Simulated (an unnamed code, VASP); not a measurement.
**Two plane-wave programs on Ca3Ti4O11**

```xyz
18
Lattice="3.8414 0.0000 0.0000 0.0000 3.8414 0.0000 0.0000 0.0000 25.5243" Properties=species:S:1:pos:R:3 pbc="T T T"
Ti    1.9207    1.9207    7.1058
Ti    1.9207    1.9207   10.8683
Ti    1.9207    1.9207   14.6560
Ti    1.9207    1.9207   18.4185
O     0.0000    1.9207    7.0311
O     1.9207    0.0000    7.0311
O     1.9207    1.9207    8.9015
O     0.0000    1.9207   10.8535
O     1.9207    0.0000   10.8535
O     1.9207    1.9207   12.7622
O     0.0000    1.9207   14.6708
O     1.9207    0.0000   14.6708
O     1.9207    1.9207   16.6228
O     0.0000    1.9207   18.4932
O     1.9207    0.0000   18.4932
Ca    0.0000    0.0000    8.6872
Ca    0.0000    0.0000   12.7622
Ca    0.0000    0.0000   16.8372
```

Alike in both runs: functional PBEsol; k mesh 5 × 5 × 1; occupations gaussian, width 0.03 eV; no spin polarisation.

The unnamed code relaxed the structure, and its values are those at the end. VASP's run is a single point on that final structure, the one shown.

|  | VASP | unnamed code |
| --- | --- | --- |
| version | VASP 6.6.1 | unnamed code |
| potentials or method | VASP PAW PBE potentials, release 64 (Ti_sv, O, Ca_sv), cutoff 520 eV | scalar-relativistic, plane waves, PAW |
| valence electrons in the cell | 144 | 144 |

VASP gave:

- gap on the k mesh at the Fermi level (eV): 1.73
- least direct gap on the mesh (eV): 2.25
- rms of the force components (eV/Å): 0.026

Which values does the unnamed code return?

gap on the k mesh at the Fermi level (eV): 1.77; least direct gap on the mesh (eV): 2.28; rms of the force components (eV/Å): 0.013.

VASP's potentials were made for PBE, not for PBEsol, and the unnamed code warns of the same on its side.

Time and hardware:

|  | unnamed code | VASP |
| --- | --- | --- |
| wall time | 21 s | not given |
| run on | 4 threads | 1 core |
| processor | Intel Xeon 6975P-C (Granite Rapids) | Intel Xeon 8259CL |
| launch command | `dft run input.yaml --threads 4 --pin off --max-ram 12288MiB --backend cpu --events-out ev --progress --plain --runs-dir out` | `mpirun -np 1 vasp_std > vasp.out` |

Each run was timed once on a shared host, so it is rough. The unnamed code's time covers its whole relaxation, of 6 steps. The unnamed code was a development build.
